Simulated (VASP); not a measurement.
Here is a VASP 6.6.1 calculation.

Contents of INCAR:

```
SYSTEM = MgZr2O3
ALGO = Normal
EDIFF = 1E-7
EDIFFG = -0.01
ENCUT = 600
GGA = PE
GGA_COMPAT = .False.
IBRION = 2
ISIF = 4
ISMEAR = 0
LASPH = .True.
LCHARG = .False.
LREAL = .False.
LWAVE = .False.
NELM = 120
NELMIN = 4
NSW = 50
PREC = Accurate
SIGMA = 0.1
```

File KPOINTS:

```
k-points
0
Gamma
  12 12 4
  0 0 0
```

Contents of POSCAR:

```
MgZr2O3
1.0
    3.0293126739      0.0000000000      0.0000000000
   -1.5146563369      2.6234617316      0.0000000000
    0.0000000000      0.0000000000      8.7836567972
Mg Zr O
1 2 3
Direct
    0.0000000000      0.0000000000      0.5000000000
    0.3333333333      0.6666666667      0.1789161874
    0.6666666667      0.3333333333      0.8210838126
    0.3333333333      0.6666666667      0.6369245374
    0.6666666667      0.3333333333      0.3630754626
    0.0000000000      0.0000000000      0.0000000000
```

Potentials or basis: VASP PAW PBE potentials, release 64 (Mg, Zr_sv, O).

Command:

```bash
$ cat potpaw_PBE.64/Mg/POTCAR potpaw_PBE.64/Zr_sv/POTCAR potpaw_PBE.64/O/POTCAR > POTCAR
$ mpirun -np 1 vasp_std > vasp.out
```

(1) What does it give for the band gap on the k mesh?

Results:

(1) zero (bands 22 and 23 overlap by 0.72 eV).

Caveat: the relaxation stopped at its first step, so nothing moved.

Timing: the PBE cell relaxation behind this (6 atoms in its input) took 2.8 min of wall time on one MPI rank of virtual AMD Turin. The host was shared with other jobs.
